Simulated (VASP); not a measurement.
## Co: single point with RPBE

The system is Co.

```xyz
1
Lattice="2.3058 0.0000 0.0000 0.0000 2.3058 0.0000 0.0000 0.0000 2.3058" Properties=species:S:1:pos:R:3 pbc="T T T"
Co    0.0000    0.0000    0.0000
```

| Property | Result |
| --- | --- |
| Program | VASP 6.6.1 |
| Task | single point |
| Functional | RPBE |
| Potentials or basis | VASP PAW PBE potentials, release 64 (Co) |
| Cutoff | 600 eV |
| k mesh | 15 × 15 × 15 |
| Occupations | fermi-dirac, width 0.1 eV |
| Spin | no spin polarisation |
| Dipole correction | no |
| Further INCAR settings | ALGO = Normal; EDIFF = 1e-06; NBANDS = 10 |

The pressure is -0.6 GPa.

Levels at points of the mesh, in eV from the Fermi level:
```csv
k point,band 3,band 4,band 5,band 6,band 7,band 8
"(0.00, 0.00, 0.00)",-3.43,0.46,0.46,0.46,19.97,19.97
```

It took 9.3 s on 1 thread of Intel Xeon 6975P-C (shared host), peak memory 0.13 GiB.

Caveat: the PAW data sets were made with another functional, which shifts forces and pressure a little; the run has no spin polarisation. Spin polarisation is off, so any magnetic state and its effect on volume and gap are missing.
